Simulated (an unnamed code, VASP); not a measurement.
# LiAl4O: VASP beside the unnamed code

File INCAR:

```
SYSTEM = LiAl4O
PREC = Accurate
ENCUT = 600
EDIFF = 1E-6
ISMEAR = 0
SIGMA = 0.1
LREAL = .FALSE.
LASPH = .TRUE.
NELM = 80
ALGO = Normal
ISIF = 3
LWAVE = .FALSE.
LCHARG = .FALSE.
GGA = PE
IBRION = 2
NSW = 90
EDIFFG = -0.04
```

File KPOINTS:

```
regular mesh
0
G
  6 6 1
  0 0 0
```

The input POSCAR:

```
LiAl4O
1.0
    2.6488649800      0.0000000000      0.0000000000
   -1.3244324900      2.2939843600      0.0000000000
    0.0000000000      0.0000000000     18.1674323100
Li Al O
1 4 1
Direct
    0.0000000000      0.0000000000      0.4512646800
    0.6666666700      0.3333333300      0.5238521700
    0.0000000000      0.0000000000      0.0776229500
    0.0000000000      0.0000000000      0.2236593100
    0.6666666700      0.3333333300      0.3785826000
    0.6666666700      0.3333333300      0.1506222900
```

Input for the unnamed code:

```yaml
crystal:
  lattice:
    - [2.64886498, 0.0, 0.0]
    - [-1.32443249, 2.29398436, 0.0]
    - [0.0, 0.0, 18.16743231]
  atoms:
    - { symbol: Li, position: [0.0, 0.0, 0.45126468] }
    - { symbol: Al, position: [0.66666667, 0.33333333, 0.52385217] }
    - { symbol: Al, position: [0.0, 0.0, 0.07762295] }
    - { symbol: Al, position: [0.0, 0.0, 0.22365931] }
    - { symbol: Al, position: [0.66666667, 0.33333333, 0.3785826] }
    - { symbol: O, position: [0.66666667, 0.33333333, 0.15062229] }
basis:
  ecutwfc: 420
kpoints:
  mp_grid: { grid: [6, 6, 1] }
hamiltonian:
  xc: pbe
scf:
  occupations: { method: gaussian, width: 0.1 }
  lower_state_search: "off"
output:
  forces: true
  stress: true
  eigenvalues: true
relax:
  adjacent_minimum: "off"
  f_tol: 0.04
  max_steps: 70
  cell: { stress_tol: 0.4 }
```

Change from the starting cell: species swapped into the MoWSe4 type (P3m1, No. 156).

Alike in both runs: task relaxation of cell and atoms; functional PBE; k mesh 6 × 6 × 1; occupations gaussian, width 0.1 eV; no spin polarisation.

|  | VASP | unnamed code |
| --- | --- | --- |
| version | VASP 6.6.1 | unnamed code |
| potentials or method | VASP PAW PBE potentials, release 64 (Li_sv, Al, O), cutoff 600 eV | scalar-relativistic, plane waves, PAW |
| valence electrons in the cell | 21 | 21 |

|  | VASP | unnamed code | unnamed code less VASP |
| --- | --- | --- | --- |
| gap on the k mesh at the Fermi level, each at its own relaxed structure (eV) | none | none | - |
| relaxed volume (Å³/atom) | 24.17 | 15.95 | -8.215 |
| relaxed length of the cell vector where the two differ most in proportion (Å) | 21.026 | 13.438 | -7.5882 |

A gap of «none» marks a metal or a gap that the smearing closes. One of these differences is far larger than is usual between the two programs; its cause wasn't traced.

The k mesh is coarse, so the values compare programs but aren't converged. Noted on VASP's run: the cutoff is under 1.25 times that of the potentials, so the pressure is a little rough; the volume moved by over 15 %.

How long it took:

|  | VASP | unnamed code |
| --- | --- | --- |
| wall time | not given | 50 s |
| run on | 1 core | 1 thread |
| processor | Intel Xeon 6975P-C (Granite Rapids) | Intel Xeon Platinum 8488C (Sapphire Rapids) |
| launch command | `mpirun -np 1 vasp_std > vasp.out` | `dft run input.yaml --threads 1 --pin off --max-ram 2560MiB --backend cpu --events-out ev --progress --plain --runs-dir out` |

Each time is that of a single run on a shared host, so it is rough. The unnamed code's time covers its whole relaxation, of 32 steps. The unnamed code was a development build.
